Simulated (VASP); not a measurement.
# Cu (Fm-3m) in VASP: relaxation of cell and atoms with PBEsol

Aim: the relaxation of cell and atoms of Cu with PBEsol.

Program: VASP 6.6.1. These are calculated values, not measurements. Logs are shortened: lines on timing, memory, paths and dates and some standing lists are left out, and cuts for length are marked.

## 1. The cell of the first run

The structure is cubic, space group Fm-3m (No. 225). The conventional cell has a = 3.615 Å, b = 3.615 Å, c = 3.615 Å, α = 90.00°, β = 90.00°, γ = 90.00°. Cu (site symmetry m-3m) has 12 Cu at 2.56 Å within 3.4 Å.

## 2. Relaxation of cell and atoms, PBEsol

INCAR reads:

```
PREC = Accurate
ENCUT = 600
EDIFF = 1E-7
ISMEAR = 0
SIGMA = 0.1
LREAL = False
LASPH = True
NELM = 120
ALGO = Normal
ISIF = 3
LWAVE = False
LCHARG = False
GGA = PS
IBRION = 2
NSW = 60
EDIFFG = -0.03
GGA_COMPAT = False
NELMIN = 4
```

KPOINTS reads:

```
Automatic mesh
0
Gamma
  10 10 10
```

POSCAR reads:

```
Cu
1.0
    0.0000000000      1.8075000000      1.8075000000
    1.8075000000      0.0000000000      1.8075000000
    1.8075000000      1.8075000000      0.0000000000
Cu
1
Direct
    0.0000000000      0.0000000000      0.0000000000
```

Potentials or basis: VASP PAW PBE potentials, release 64 (Cu).

Run with:

```sh
> cat potpaw_PBE.64/Cu/POTCAR > POTCAR
> mpirun -np 1 vasp_std > vasp.out
```

OUTCAR:

```text
PREC = Accurate
   ENCUT = 600
   EDIFF = 1E-7
   ISMEAR = 0
   LREAL = False
   LASPH = True
   NELM = 120
   ISIF = 3
   GGA = PS
   IBRION = 2
   NSW = 60
   EDIFFG = -0.03
   NELMIN = 4

 ion  position               nearest neighbor table
   1  0.000  0.000  0.000-

  LATTYP: Found a face centered cubic cell.
 ALAT       =     3.6150000000

  Lattice vectors:

 A1 = (   0.0000000000,   1.8075000000,   1.8075000000)
 A2 = (   1.8075000000,   0.0000000000,   1.8075000000)
 A3 = (   1.8075000000,   1.8075000000,   0.0000000000)

Analysis of symmetry for initial positions (statically):
=====================================================================
 Subroutine PRICEL returns:
 Original cell was already a primitive cell.

 Routine SETGRP: Setting up the symmetry group for a
 face centered cubic supercell.

 Subroutine GETGRP returns: Found 48 space group operations
 (whereof 48 operations were pure point group operations)
 out of a pool of 48 trial point group operations.

The static configuration has the point symmetry O_h .

Analysis of symmetry for dynamics (positions and initial velocities):
=====================================================================
 Subroutine PRICEL returns:
 Original cell was already a primitive cell.

 Routine SETGRP: Setting up the symmetry group for a
 face centered cubic supercell.

 Subroutine GETGRP returns: Found 48 space group operations
 (whereof 48 operations were pure point group operations)
 out of a pool of 48 trial point group operations.

The dynamic configuration has the point symmetry O_h .

 Subroutine INISYM returns: Found 48 space group operations
 (whereof 48 operations are pure point group operations),
 and found     1 'primitive' translations

----------------------------------------------------------------------------------------

                                     Primitive cell

  volume of cell :      11.8104

  direct lattice vectors                    reciprocal lattice vectors
     0.000000000  1.807500000  1.807500000    -0.276625173  0.276625173  0.276625173
     1.807500000  0.000000000  1.807500000     0.276625173 -0.276625173  0.276625173
     1.807500000  1.807500000  0.000000000     0.276625173  0.276625173 -0.276625173

  length of vectors
     2.556191014  2.556191014  2.556191014     0.479128854  0.479128854  0.479128854

  position of ions in fractional coordinates (direct lattice)
     0.000000000  0.000000000  0.000000000

  ion indices of the primitive-cell ions
   primitive index   ion index
                 1           1

----------------------------------------------------------------------------------------

 KPOINTS: Automatic mesh

Automatic generation of k-mesh.
 Grid dimensions read from file:
 generate k-points for:   10   10   10

 Generating k-lattice:

  Cartesian coordinates                     Fractional coordinates (reciprocal lattice)
    -0.027662517  0.027662517  0.027662517     0.100000000  0.000000000  0.000000000
     0.027662517 -0.027662517  0.027662517     0.000000000  0.100000000  0.000000000
     0.027662517  0.027662517 -0.027662517     0.000000000  0.000000000  0.100000000

  Length of vectors
     0.047912885  0.047912885  0.047912885

  Shift w.r.t. Gamma in fractional coordinates (k-lattice)
     0.000000000  0.000000000  0.000000000

 Subroutine IBZKPT returns following result:
 ===========================================

 Found     47 irreducible k-points:

 Following reciprocal coordinates:
            Coordinates               Weight
  0.000000  0.000000  0.000000      1.000000
  0.100000  0.000000  0.000000      8.000000
  0.200000  0.000000  0.000000      8.000000
  0.300000  0.000000  0.000000      8.000000
  0.400000  0.000000  0.000000      8.000000
  0.500000  0.000000  0.000000      4.000000
[... 16 lines left out ...]
  0.300000  0.300000  0.000000      6.000000
  0.400000  0.300000  0.000000     24.000000
 [... further k-points ...]
   k-points           NKPTS =     47   k-points in BZ     NKDIM =     47   number of bands    NBANDS=      9
   number of dos      NEDOS =    301   number of ions     NIONS =      1
   total plane-waves  NPLWV =   8000
   dimension x,y,z NGX =    20 NGY =   20 NGZ =   20
   dimension x,y,z NGXF=    40 NGYF=   40 NGZF=   40
   ions per type =               1
   NGX,Y,Z   is equivalent  to a cutoff of  13.01, 13.01, 13.01 a.u.
   NGXF,Y,Z  is equivalent  to a cutoff of  26.01, 26.01, 26.01 a.u.
 SYSTEM =  unknown system
   PREC   = accura    normal or accurate (medium, high low for compatibility)
   ISTART =      0    job   : 0-new  1-cont  2-samecut
   ICHARG =      2    charge: 1-file 2-atom 10-const
   ISPIN  =      1    spin polarized calculation?
   LNONCOLLINEAR =      F non collinear calculations
   LSORBIT =      F    spin-orbit coupling
   LASPH  =      T    aspherical Exc in radial PAW
   ENCUT  =  600.0 eV  44.10 Ry    6.64 a.u.   5.11  5.11  5.11*2*pi/ulx,y,z
   NELM   =    120;   NELMIN=  4; NELMDL= -5     # of ELM steps
   EDIFF  = 0.1E-06   stopping-criterion for ELM
   LREAL  =      F    real-space projection
   EDIFFG = -.3E-01   stopping-criterion for IOM
   NSW    =     60    number of steps for IOM
   IBRION =      2    ionic relax: 0-MD 1-quasi-New 2-CG
   NFREE  =      1    steps in history (QN), initial steepest desc. (CG)
   ISIF   =      3    stress and relaxation
   ISYM   =      2    0-nonsym 1-usesym 2-fastsym
   POTIM  = 0.5000    time-step for ionic-motion
   TEBEG  =    0.0;   TEEND  =   0.0 temperature during run
   PSTRESS=    0.0 pullay stress
   NELECT =      11.0000    total number of electrons
   NUPDOWN=      -1.0000    fix difference up-down
   EMIN   =  10.00;   EMAX   =-10.00  energy-range for DOS
   EFERMI =   0.00;   METHOD = LEGACY
   ISMEAR =     0;   SIGMA  =   0.10  broadening in eV -4-tet -1-fermi 0-gaus
   EFERMI_NEDOS =   21; number of points for ismear=-14 and -15
   IALGO  =     38    algorithm
   IMIX   =      4    mixing-type and parameters
     AMIX     =   0.40;   BMIX     =  1.00
     AMIX_MAG =   1.60;   BMIX_MAG =  1.00
  volume/ion in A,a.u.               =      11.81        79.70
  Fermi-wavevector in a.u.,A,eV,Ry     =   1.598763  3.021224 34.777078  2.556043
  Thomas-Fermi vector in A             =   2.696162
   LORBIT       =      0    0 simple, 1 ext, 2 COOP (PROOUT), +10 PAW based schemes
   GGA     = PS    functional components
   LHFCALC =     F    Hartree Fock is set to
   AEXX    =    0.0000 exact exchange contribution
   IVDW    =     0    specifies the selected vdW correction
   LEPSILON=     F    determine dielectric tensor
   LRPA    =     F    only Hartree local field effects (RPA)
 conjugate gradient relaxation of ions
 non-spin polarized calculation
 Gauss-broadening in eV      SIGMA  =   0.10
  energy-cutoff  :      600.00
  volume of cell :       11.81
 maximum number of plane-waves:       411
   NGX = 11   NGY = 11   NGZ = 11

--------------------------------------- Ionic step        1  -------------------------------------------

 number of electron      11.0000001 magnetization

 Free energy of the ion-electron system (eV)
  ---------------------------------------------------
  ext. energy  EPLUGINS =         0.00000000
  ---------------------------------------------------
  free energy    TOTEN  =        -4.28731167 eV

  energy without entropy =       -4.28427515  energy(sigma->0) =       -4.28579341

------------------------ aborting loop because EDIFF is reached ----------------------------------------

  FORCE on cell =-STRESS in cart. coord.  units (eV):
  Direction    XX          YY          ZZ          XY          YZ          ZX
  --------------------------------------------------------------------------------------
  -------------------------------------------------------------------------------------
  Total       -0.4127460     -0.4127460     -0.4127460     -0.0000000     -0.0000000      0.0000000
  in kB      -55.9923304    -55.9923304    -55.9923304     -0.0000000     -0.0000000      0.0000000
  external PRESSURE =     -55.9923304 kB  Pullay stress =       0.0000000 kB
[... 55 lines left out ...]
  energy  without entropy=       -4.2889326282  energy(sigma->0) =       -4.29070671

--------------------------------------- Ionic step        3  -------------------------------------------

 number of electron      11.0000013 magnetization

 Free energy of the ion-electron system (eV)
  ---------------------------------------------------
  ext. energy  EPLUGINS =         0.00000000
  ---------------------------------------------------
  free energy    TOTEN  =        -4.29537378 eV

  energy without entropy =       -4.29194309  energy(sigma->0) =       -4.29365844

 E-fermi :   7.7484     XC(G=0): -13.1332

 val. band max:        7.7112210750   @ k =   0.5000   0.1000   0.0000
 cond. band min:       7.9890002534   @ k =   0.5000   0.3000   0.1000
 fundamental gap:      0.2777791785
 Fermi energy:         7.7484223339

 k-point     1 :       0.0000    0.0000    0.0000
  band No.  band energies     occupation
      1      -1.8036      2.00000
      2       4.7276      2.00000
      3       4.7276      2.00000
      4       4.7276      2.00000
      5       5.6104      2.00000
      6       5.6104      2.00000
      7      30.7682      0.00000
      8      33.6813      0.00000
      9      33.6813      0.00000
[... 265 lines left out ...]
 k-point    24 :       0.4000    0.3000    0.0000
  band No.  band energies     occupation
      1       2.6499      2.00000
      2       3.5906      2.00000
      3       5.2782      2.00000
      4       5.7516      2.00000
      5       6.1783      2.00000
      6       6.7896      2.00000
      7      20.2659      0.00000
      8      21.1497      0.00000
      9      23.1335      0.00000

 [... further k-points ...]

------------------------ aborting loop because EDIFF is reached ----------------------------------------

  FORCE on cell =-STRESS in cart. coord.  units (eV):
  Direction    XX          YY          ZZ          XY          YZ          ZX
  --------------------------------------------------------------------------------------
  -------------------------------------------------------------------------------------
  Total        0.0001287      0.0001287      0.0001287     -0.0000000      0.0000000     -0.0000000
  in kB        0.0181434      0.0181434      0.0181434     -0.0000000      0.0000000     -0.0000000
  external PRESSURE =       0.0181434 kB  Pullay stress =       0.0000000 kB
[... 16 lines left out ...]
  FREE ENERGIE OF THE ION-ELECTRON SYSTEM (eV)
  ---------------------------------------------------
  free  energy   TOTEN  =        -4.2953737836 eV

  energy  without entropy=       -4.2919430875  energy(sigma->0) =       -4.29365844

 reached required accuracy - stopping structural energy minimisation
```

Wall time 16 s (1 thread of Intel Xeon 8481C, shared host); peak memory 0.13 GiB.

What came out:

| Property | Result |
| --- | --- |
| Free energy | -4.2954 eV |
| Relaxed volume | 11.37 Å³/atom |
| Relaxed cell | a = 2.524 Å, b = 2.524 Å, c = 2.524 Å, α = 60.00°, β = 60.00°, γ = 60.00° |
| Space group after relaxing (to 0.1 Å) | Fm-3m (No. 225) |
| Energy gained by relaxing | 8.1 meV/atom |
| Ionic steps | 3 |
| Pressure after relaxing | 0.0 GPa |
| Band gap on the k mesh | zero (an odd number of electrons rules out a gap without spin polarisation) |

Step by step:
```csv
step,energy change (eV),largest force (eV/Å),pressure (GPa),volume (Å³)
1,0.0000,0.0000,-5.60,11.81
2,-0.0052,0.0000,3.81,11.12
3,-0.0081,0.0000,0.00,11.37
```

Final structure:
```xyz
1
Lattice="0.0000 1.7846 1.7846 1.7846 0.0000 1.7846 1.7846 1.7846 0.0000" Properties=species:S:1:pos:R:3 pbc="T T T"
Cu    0.0000    0.0000    0.0000
```

Caveat: the PAW data sets were made with another functional, which shifts forces and pressure a little.

The gap in the log of VASP goes by the Fermi energy; the results here count the filled bands.